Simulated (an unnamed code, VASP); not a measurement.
**GaN: VASP beside the unnamed code**

```xyz
4
Lattice="3.2066 0.0000 0.0000 -1.6033 2.7770 0.0000 0.0000 0.0000 17.5000" Properties=species:S:1:pos:R:3 pbc="T T T"
Ga    0.0000    1.8513    4.5000
Ga   -0.8016    3.2398    8.6000
N     1.6033    0.9257    4.5000
N    -2.4049    4.1655    8.6000
```

Alike in both runs: task single point; functional PBE; dispersion D3(BJ); k mesh 9 × 9 × 1; occupations gaussian, width 0.05 eV; no spin polarisation.

```csv
,VASP,unnamed code
version,VASP 6.6.1,unnamed code
potentials or method,"VASP PAW PBE potentials, release 64 (Ga_d, N)","scalar-relativistic, plane waves, PAW"
plane-wave cutoff (eV),520,420
valence electrons in the cell,36,36
```

```tsv
	VASP	unnamed code	unnamed code less VASP
gap on the k mesh at the Fermi level (eV)	1.82	1.82	0.000
least direct gap on the mesh (eV)	2.18	2.17	-0.012
rms of the force components (eV/Å)	0.033	0.034	+0.0001
```

How long it took:

- unnamed code: 8.2 s of wall time on 1 thread of an Arm Neoverse V2, started by `dft run input.yaml --threads 1 --pin off --max-ram 3072MiB --backend cpu --events-out ev --progress --plain --runs-dir out`.

Each time is that of a single run on a shared host, so it is rough. A run may also have computed things that aren't shown. The unnamed code was a development build.
